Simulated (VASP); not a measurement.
A run of VASP 6.6.1 is set up as follows.

The input INCAR:

```
PREC     = Accurate       # precision mode
ENCUT    = 500            # plane-wave cutoff, eV
EDIFF    = 1E-6           # SCF threshold, eV
ISMEAR   = 1              # smearing method
SIGMA    = 0.15           # smearing width, eV
LREAL    = False          # projectors in reciprocal space
LASPH    = True           # aspherical terms in the spheres
NELM     = 120            # most SCF steps
ALGO     = Normal         # electronic algorithm
ISIF     = 2              # what is computed and relaxed
LWAVE    = False          # write WAVECAR
LCHARG   = True           # write CHGCAR
GGA      = PS             # functional
LELF     = True           # ELF
LVHAR    = True         
NBANDS   = 12             # bands
GGA_COMPAT= False
```

KPOINTS

```
regular mesh
0
Gamma
  15 15 15
```

Contents of POSCAR:

```
Zn
1.0
   -1.5533466300      1.5533466300      1.5690370000
    1.5533466300     -1.5533466300      1.5690370000
    1.5847273700      1.5847273700     -1.5690370000
Zn
1
Direct
    0.0000000000      0.0000000000      0.0000000000
```

Potentials or basis: VASP PAW PBE potentials, release 64 (Zn).

The run is started by

```bash
$ cat potpaw_PBE.64/Zn/POTCAR > POTCAR
$ mpirun -np 1 vasp_std > vasp.out
```

Question: What does it give for the band gap on the k mesh?

Answer: Zero (bands 6 and 7 overlap by 4.62 eV).

Question: Predict the pressure.

Answer: -4.8 GPa.

Stress tensor (GPa, compression positive):
```
-4.82  0.08  0.00
 0.08 -4.82  0.00
 0.00  0.00 -4.71
```

Caveat: the cell stands under tension; the PAW data sets were made with another functional, which shifts forces and pressure a little.

The PBEsol single point behind this took 52 s of wall time on one MPI rank of Intel Xeon (Emerald Rapids). The host was shared with other jobs, which can slow a run.
